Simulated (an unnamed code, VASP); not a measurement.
# Two plane-wave programs on LiF

The input INCAR:

```
SYSTEM = LiF
ALGO     = Normal         ! electronic algorithm
EDIFF    = 1E-6           ! SCF threshold, eV
ENCUT    = 520            ! plane-wave cutoff, eV
GGA      = PE             ! functional
ISIF     = 2              ! what is computed and relaxed
ISMEAR   = 0              ! smearing method
LASPH    = .TRUE.         ! aspherical terms in the spheres
LCHARG   = .FALSE.        ! write CHGCAR
LREAL    = .FALSE.        ! projectors in reciprocal space
LWAVE    = .FALSE.        ! write WAVECAR
NBANDS   = 42             ! bands
NELM     = 60             ! most SCF steps
PREC     = Accurate       ! precision mode
SIGMA    = 0.1            ! smearing width, eV
```

Contents of KPOINTS:

```
k-points
0
G
  6 6 1
  0 0 0
```

Contents of POSCAR:

```
LiF
1.0
   -2.9609439652      0.0000000000      0.0000000000
    1.4804719826     -2.5679745350      0.0000000000
    0.0000000000      0.0000000000     14.7260970134
Li F
6 6
Direct
    0.5000000000      0.5000000000      0.1666856203
    0.5000000000      0.5000000000      0.6666856203
    0.0000000000      0.5000000000      0.3333143797
    0.0000000000      0.5000000000      0.8333143797
    0.5000000000      1.0000000000      0.0000000000
    0.5000000000      1.0000000000      0.5000000000
    0.0000000000      0.5000000000      0.0833264686
    0.0000000000      0.5000000000      0.5833264686
    0.5000000000      0.5000000000      0.4166735314
    0.5000000000      0.5000000000      0.9166735314
    0.0000000000      0.0000000000      0.2500000000
    0.0000000000      0.0000000000      0.7500000000
```

Input for the unnamed code:

```yaml
crystal:
  lattice:
    - [-2.9609439652, 0.0, 0.0]
    - [1.4804719826, -2.567974535, 0.0]
    - [0.0, 0.0, 14.7260970134]
  atoms:
    - { symbol: Li, position: [0.5, 0.5, 0.1666856203] }
    - { symbol: Li, position: [0.5, 0.5, 0.6666856203] }
    - { symbol: Li, position: [0.0, 0.5, 0.3333143797] }
    - { symbol: Li, position: [0.0, 0.5, 0.8333143797] }
    - { symbol: Li, position: [0.5, 1.0, 0.0] }
    - { symbol: Li, position: [0.5, 1.0, 0.5] }
    - { symbol: F, position: [0.0, 0.5, 0.0833264686] }
    - { symbol: F, position: [0.0, 0.5, 0.5833264686] }
    - { symbol: F, position: [0.5, 0.5, 0.4166735314] }
    - { symbol: F, position: [0.5, 0.5, 0.9166735314] }
    - { symbol: F, position: [0.0, 0.0, 0.25] }
    - { symbol: F, position: [0.0, 0.0, 0.75] }
basis:
  ecutwfc: 420
kpoints:
  mp_grid: { grid: [6, 6, 1] }
hamiltonian:
  xc: pbe
scf:
  occupations: { method: gaussian, width: 0.1 }
  lower_state_search: "off"
output:
  forces: true
  stress: true
  eigenvalues: true
```

Alike in both runs: task single point; functional PBE; k mesh 6 × 6 × 1; occupations gaussian, width 0.1 eV; no spin polarisation.

|  | VASP | unnamed code |
| --- | --- | --- |
| version | VASP 6.6.1 | unnamed code |
| potentials or method | VASP PAW PBE potentials, release 64 (Li_sv, F) | scalar-relativistic, plane waves, PAW |
| plane-wave cutoff (eV) | 520 | 420 |
| valence electrons in the cell | 60 | 60 |

The unnamed code gave:

- gap on the k mesh at the Fermi level (eV): 7.77
- least direct gap on the mesh (eV): 7.77

Q: What did VASP give for the same quantities?

A: gap on the k mesh at the Fermi level (eV): 7.76; least direct gap on the mesh (eV): 7.76.

The k mesh is coarse, so the values compare programs but aren't converged. Noted on VASP's run: the cutoff is under 1.25 times that of the potentials, so the pressure is a little rough.

Cost of the runs:

- unnamed code: 4.5 s of wall time on 1 thread of an Arm Neoverse V1, started by `dft run input.yaml --threads 1 --pin off --max-ram 2560MiB --backend cpu --events-out ev --progress --plain --runs-dir out`.

Each time is that of a single run on a host shared with other jobs, which can slow it. A run may also have computed things that aren't shown. The unnamed code was a development build. These times show the scale of the cost.
